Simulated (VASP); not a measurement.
Here is a VASP 6.6.1 calculation.

INCAR

```
  ALGO = Normal
  EDIFF = 1E-6
  ENCUT = 520
  GGA = PE
  GGA_COMPAT = False
  ISIF = 2
  ISMEAR = -1
  LASPH = True
  LCHARG = False
  LREAL = False
  LWAVE = False
  NBANDS = 60
  NELM = 120
  PREC = Accurate
  SIGMA = 0.02
```

Contents of KPOINTS:

```
k-points
0
Gamma
  1 1 1
```

File POSCAR:

```
H20CO9
1.0
    6.7459970000      0.0000000000      0.0000000000
    0.0000000000      6.7459970000      0.0000000000
    0.0000000000      0.0000000000      6.7459970000
O H C
9 20 1
Direct
    0.4696118305      0.3969168679      0.7275722180
    0.6112958544      0.6337387935      0.0773051040
    0.0122887692      0.4809074181      0.7562262480
    0.4135341299      0.7031280921      0.4398608538
    0.7448120715     -0.0010672996      0.1794842186
    1.1187523505      1.0371187535      0.4416841573
   -0.0142158379      0.5156391264      0.2417878336
    0.7614886280      0.1540172639      0.7353546110
    0.1249333494     -0.1567003365     -0.0063593269
    0.4597837799      0.4887046348      0.6047141735
    0.3327306549      0.3573378405      0.7425588834
    0.6664248442      0.7687670184      0.0986510963
    0.6038247571      0.6206050788     -0.0631337369
   -0.0029498975      0.4888380472      0.6126596261
   -0.0073673321      0.3467982568      0.7921734919
    0.4498519641      0.6947379313      0.2954196392
    0.5095466245      0.7997483545      0.4966797347
    0.8657430473     -0.0011710649      0.2563742617
    0.8028020173      0.0144826628      0.0405129145
    1.2052036193      1.0868815981      0.3438928301
    1.1800776075      0.9008305222      0.4637120354
    0.0226504696      0.6479694551      0.1821969384
   -0.1248295841      0.4797511769      0.1582864623
    0.6570711490      0.2516751786      0.7377560352
    0.8077382780      0.1302105530      0.6063151229
    0.1718352380      0.0141417199     -0.2386155820
    0.1210495647     -0.2898014926     -0.0668248148
    0.3406464604      0.0188556265     -0.0181292698
    0.3673289508     -0.1799141031     -0.2029796337
    0.2691522098     -0.0761340392     -0.1313074998
```

Potentials or basis: VASP PAW PBE potentials, release 64 (O, H, C).

Launch:

```sh
$ cat potpaw_PBE.64/O/POTCAR potpaw_PBE.64/H/POTCAR potpaw_PBE.64/C/POTCAR > POTCAR
$ mpirun -np 1 vasp_gam > vasp.out
```

Task: What does it give for the largest force?

Result: 3.825 eV/Å.

Task: Predict the pressure.

Result: 1.2 GPa.

Stress tensor (GPa, compression positive):
```
 2.23  1.93 -1.01
 1.93  1.06 -0.71
-1.01 -0.71  0.39
```

Caveat: the k points lie up to 0.93 Å⁻¹ apart, too coarse for converged energies, forces and pressures; the atoms stand as in a frame of molecular dynamics.

The PBE single point behind this (30 atoms in its input) took 80 s on one MPI rank of Intel Xeon 8259CL. The host was shared with other jobs, which can slow a run.
